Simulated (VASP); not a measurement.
CdO, 2 atoms in the cell. The structure is cubic, space group Fm-3m (No. 225). The conventional cell has a = 4.730 Å, b = 4.730 Å, c = 4.730 Å, α = 90.00°, β = 90.00°, γ = 90.00°. Cd (site symmetry m-3m) has 6 O at 2.37 Å within 3.1 Å. O (site symmetry m-3m) has 6 Cd at 2.37 Å within 3.1 Å. 

```yaml
Program: VASP 6.6.1
Task: single point
Functional: PBE
Dispersion: D3(BJ)
Potentials_or_basis: VASP PAW PBE potentials, release 64 (Cd, O)
Cutoff: 600 eV
k_mesh: 10 × 10 × 10
Occupations: fermi-dirac, width 0.05 eV
Spin: no spin polarisation
Dipole_correction: no
Further_INCAR_settings: ALGO = Normal; EDIFF = 1e-06; NBANDS = 16
```

Potentials or basis: VASP PAW PBE potentials, release 64 (Cd, O).

Launch:

```sh
$ cat potpaw_PBE.64/Cd/POTCAR potpaw_PBE.64/O/POTCAR > POTCAR
$ mpirun -np 1 vasp_std > vasp.out
```

Hardware: 1 thread of AMD EPYC 7R43 64-Core Processor (Zen 3), with other jobs on the host.

Task: Estimate the wall time of this run.

Result: Wall time 32 s on 1 thread of AMD EPYC 7R43 64-Core Processor (Zen 3), with other jobs on the host, peak memory 0.15 GiB. Counts: scf iterations 13, k points 47.
